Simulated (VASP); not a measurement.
# MgO in VASP: a series of runs, part 2 of 2

VASP 6.6.1. The steps go on from the part before.

## Step 4: Single point, LDA

This run uses another cell than the first one, of 134.69 Å³/atom, 1.026 times its volume.

INCAR reads:

```
PREC = Accurate
ENCUT = 520
EDIFF = 1E-6
ISMEAR = 0
SIGMA = 0.02
LREAL = F
LASPH = T
NELM = 120
ALGO = Normal
ISIF = 2
LWAVE = F
LCHARG = F
LDIPOL = T
IDIPOL = 3
DIPOL = 0.5 0.5 0.500
GGA = CA
NBANDS = 11
GGA_COMPAT = F
NELMDL = -8
```

KPOINTS reads:

```
regular mesh
0
Gamma
  9 9 1
```

POSCAR reads:

```
MgO
1.0
    3.3330000000      0.0000000000      0.0000000000
   -1.6665000000      2.8864626708      0.0000000000
    0.0000000000      0.0000000000     28.0000000000
Mg O
1 1
Direct
    0.3333333333      0.6666666667      0.5101964286
    0.6666666667      0.3333333333      0.4898035714
```

Potentials or basis: VASP PAW LDA potentials, release 64 (Mg, O).

On the command line:

```sh
$ cat potpaw_LDA.64/Mg/POTCAR potpaw_LDA.64/O/POTCAR > POTCAR
$ mpirun -np 1 vasp_std > vasp.out
```

OUTCAR:

```text
PREC = Accurate
   ENCUT = 520
   EDIFF = 1E-6
   ISMEAR = 0
   LREAL = F
   LASPH = T
   NELM = 120
   ISIF = 2
   GGA = CA
   NELMDL = -8

 ion  position               nearest neighbor table
   1  0.333  0.667  0.510-   2 2.01   2 2.01   2 2.01
   2  0.667  0.333  0.490-   1 2.01   1 2.01   1 2.01

  LATTYP: Found a hexagonal cell.
 ALAT       =     3.3330000000
 C/A-ratio  =     8.4008400840

  Lattice vectors:

 A1 = (   3.3330000000,   0.0000000000,   0.0000000000)
 A2 = (  -1.6665000000,   2.8864626708,   0.0000000000)
 A3 = (   0.0000000000,   0.0000000000,  28.0000000000)

Analysis of symmetry for initial positions (statically):
=====================================================================
 Subroutine PRICEL returns:
 Original cell was already a primitive cell.

 Routine SETGRP: Setting up the symmetry group for a
 hexagonal supercell.

 Subroutine GETGRP returns: Found  6 space group operations
 (whereof  6 operations were pure point group operations)
 out of a pool of 24 trial point group operations.

The static configuration has the point symmetry C_3v.

Analysis of symmetry for dynamics (positions and initial velocities):
=====================================================================
 Subroutine PRICEL returns:
 Original cell was already a primitive cell.

 Routine SETGRP: Setting up the symmetry group for a
 hexagonal supercell.

 Subroutine GETGRP returns: Found  6 space group operations
 (whereof  6 operations were pure point group operations)
 out of a pool of 24 trial point group operations.

The dynamic configuration has the point symmetry C_3v.

 Subroutine INISYM returns: Found  6 space group operations
 (whereof  6 operations are pure point group operations),
 and found     1 'primitive' translations

----------------------------------------------------------------------------------------

                                     Primitive cell

  volume of cell :     269.3762

  direct lattice vectors                    reciprocal lattice vectors
     3.333000000  0.000000000  0.000000000     0.300030003  0.173222403  0.000000000
    -1.666500000  2.886462671  0.000000000     0.000000000  0.346444806  0.000000000
     0.000000000  0.000000000 28.000000000     0.000000000  0.000000000  0.035714286

  length of vectors
     3.333000000  3.333000000 28.000000000     0.346444806  0.346444806  0.035714286

  position of ions in fractional coordinates (direct lattice)
     0.333333333  0.666666667  0.510196429
     0.666666667  0.333333333  0.489803571

  ion indices of the primitive-cell ions
   primitive index   ion index
                 1           1
                 2           2

----------------------------------------------------------------------------------------

 KPOINTS: regular mesh

Automatic generation of k-mesh.
 Grid dimensions read from file:
 generate k-points for:    9    9    1

 Generating k-lattice:

  Cartesian coordinates                     Fractional coordinates (reciprocal lattice)
     0.033336667  0.019246934  0.000000000     0.111111111  0.000000000  0.000000000
     0.000000000  0.038493867  0.000000000     0.000000000  0.111111111  0.000000000
     0.000000000  0.000000000  0.035714286     0.000000000  0.000000000  1.000000000
[... 29 lines left out ...]
   dimension x,y,z NGX =    28 NGY =   28 NGZ =  210
   dimension x,y,z NGXF=    56 NGYF=   56 NGZF=  420
   ions per type =               1   1
   NGX,Y,Z   is equivalent  to a cutoff of  13.97, 13.97, 12.47 a.u.
   NGXF,Y,Z  is equivalent  to a cutoff of  27.93, 27.93, 24.94 a.u.
 SYSTEM =  unknown system
   PREC   = accura    normal or accurate (medium, high low for compatibility)
   ISTART =      0    job   : 0-new  1-cont  2-samecut
   ICHARG =      2    charge: 1-file 2-atom 10-const
   ISPIN  =      1    spin polarized calculation?
   LNONCOLLINEAR =      F non collinear calculations
   LSORBIT =      F    spin-orbit coupling
   LASPH  =      T    aspherical Exc in radial PAW
   ENCUT  =  520.0 eV  38.22 Ry    6.18 a.u.   6.20  6.20 52.06*2*pi/ulx,y,z
   NELM   =    120;   NELMIN=  2; NELMDL= -8     # of ELM steps
   EDIFF  = 0.1E-05   stopping-criterion for ELM
   LREAL  =      F    real-space projection
   EDIFFG = 0.1E-04   stopping-criterion for IOM
   NSW    =      0    number of steps for IOM
   IBRION =     -1    ionic relax: 0-MD 1-quasi-New 2-CG
   NFREE  =      0    steps in history (QN), initial steepest desc. (CG)
   ISIF   =      2    stress and relaxation
   ISYM   =      2    0-nonsym 1-usesym 2-fastsym
   POTIM  = 0.5000    time-step for ionic-motion
   TEBEG  =    0.0;   TEEND  =   0.0 temperature during run
   PSTRESS=    0.0 pullay stress
   NELECT =       8.0000    total number of electrons
   NUPDOWN=      -1.0000    fix difference up-down
   EMIN   =  10.00;   EMAX   =-10.00  energy-range for DOS
   EFERMI =   0.00;   METHOD = LEGACY
   ISMEAR =     0;   SIGMA  =   0.02  broadening in eV -4-tet -1-fermi 0-gaus
   EFERMI_NEDOS =   21; number of points for ismear=-14 and -15
   IALGO  =     38    algorithm
   IMIX   =      4    mixing-type and parameters
     AMIX     =   0.40;   BMIX     =  1.00
     AMIX_MAG =   1.60;   BMIX_MAG =  1.00
  volume/ion in A,a.u.               =     134.69       908.92
  Fermi-wavevector in a.u.,A,eV,Ry     =   0.506973  0.958041  3.496995  0.257022
  Thomas-Fermi vector in A             =   1.518261
   LORBIT       =      0    0 simple, 1 ext, 2 COOP (PROOUT), +10 PAW based schemes
   GGA     = CA    functional components
   LHFCALC =     F    Hartree Fock is set to
   AEXX    =    0.0000 exact exchange contribution
   IVDW    =     0    specifies the selected vdW correction
   LEPSILON=     F    determine dielectric tensor
   LRPA    =     F    only Hartree local field effects (RPA)
 non-spin polarized calculation
 Gauss-broadening in eV      SIGMA  =   0.02
  energy-cutoff  :      520.00
  volume of cell :      269.38
 maximum number of plane-waves:      7305
 NGX is ok and might be reduce to    28
   NGX = 13   NGY = 13   NGZ =105

 number of electron       8.0000001 magnetization

 dipolmoment           0.000000      0.000000     -0.239153 electrons x Angstroem

 Free energy of the ion-electron system (eV)
  ---------------------------------------------------
  ext. energy  EPLUGINS =         0.00000000
  ---------------------------------------------------
  free energy    TOTEN  =       -11.10183820 eV

  energy without entropy =      -11.10183820  energy(sigma->0) =      -11.10183820

 E-fermi :  -5.3891     XC(G=0):  -1.4850

 val. band max:       -5.5150033394   @ k =   0.0000   0.0000   0.0000
 cond. band min:      -3.7908013074   @ k =   0.0000   0.0000   0.0000
 fundamental gap:      1.7242020320
 Fermi energy:        -5.3890877415

 k-point     1 :       0.0000    0.0000    0.0000
  band No.  band energies     occupation
      1     -20.3633      2.00000
      2      -6.9202      2.00000
      3      -5.5150      2.00000
      4      -5.5150      2.00000
      5      -3.7908      0.00000
      6      -1.6073      0.00000
      7      -1.1105      0.00000
      8      -0.1347      0.00000
      9       0.9407      0.00000
     10       1.9528      0.00000
     11       2.7662      0.00000
[... 141 lines left out ...]
 k-point    12 :       0.3333    0.3333    0.0000
  band No.  band energies     occupation
      1     -19.9427      2.00000
      2      -6.9567      2.00000
      3      -6.8789      2.00000
      4      -5.5878      2.00000
      5       0.3298      0.00000
      6       0.7133      0.00000
      7       2.0444      0.00000
      8       4.2000      0.00000
      9       4.3352      0.00000
     10       4.4607      0.00000
     11       4.7507      0.00000

------------------------ aborting loop because EDIFF is reached ----------------------------------------

 vacuum level on the upper side and lower side of the slab       (xc-potential included)        -2.214         2.199

  FORCE on cell =-STRESS in cart. coord.  units (eV):
  Direction    XX          YY          ZZ          XY          YZ          ZX
  --------------------------------------------------------------------------------------
  -------------------------------------------------------------------------------------
  Total       -2.6535032     -2.6535032     -1.7507447      0.0000000     -0.0000000      0.0000000
  in kB      -15.7823224    -15.7823224    -10.4129581      0.0000000     -0.0000000      0.0000000
  external PRESSURE =     -13.9925343 kB  Pullay stress =       0.0000000 kB

 VOLUME and BASIS-vectors are now :
 -----------------------------------------------------------------------------
  energy-cutoff  :      520.00
  volume of cell :      269.38
      direct lattice vectors                 reciprocal lattice vectors
     3.333000000  0.000000000  0.000000000     0.300030003  0.173222403  0.000000000
    -1.666500000  2.886462671  0.000000000     0.000000000  0.346444806  0.000000000
     0.000000000  0.000000000 28.000000000     0.000000000  0.000000000  0.035714286

 POSITION                                       TOTAL-FORCE (eV/Angst)
 -----------------------------------------------------------------------------------
     -0.00000      1.92431     14.28550         0.000000      0.000000     -3.063198
      1.66650      0.96215     13.71450        -0.000000     -0.000000      3.063198
 -----------------------------------------------------------------------------------
    total drift:                                0.000000     -0.000000     -0.000236

  FREE ENERGIE OF THE ION-ELECTRON SYSTEM (eV)
  ---------------------------------------------------
  free  energy   TOTEN  =       -11.1018381992 eV

  energy  without entropy=      -11.1018381992  energy(sigma->0) =      -11.10183820

 vacuum level on the upper side and lower side of the slab        -1.633         2.869
```

It took 78 s on 1 thread of AMD EPYC 7R43 (Zen 3), shared host; peak memory 0.29 GiB.

Results:

```yaml
Free_energy: -11.1018 eV
Largest_force: 3.063 eV/Å
Band_gap_on_the_k_mesh: 1.72 eV, direct
```

Forces in eV/Å, atoms in the order of the input:
```
Mg   0.000  0.000 -3.063
O    0.000  0.000  3.063
```

Levels at points of the mesh, in eV from the valence-band top:
```
           k point  band 1  band 2  band 3  band 4  band 5  band 6  band 7  band 8  band 9
(0.00, 0.00, 0.00)  -14.85   -1.41    0.00    0.00    1.72    3.91    4.40    5.38    6.46
```
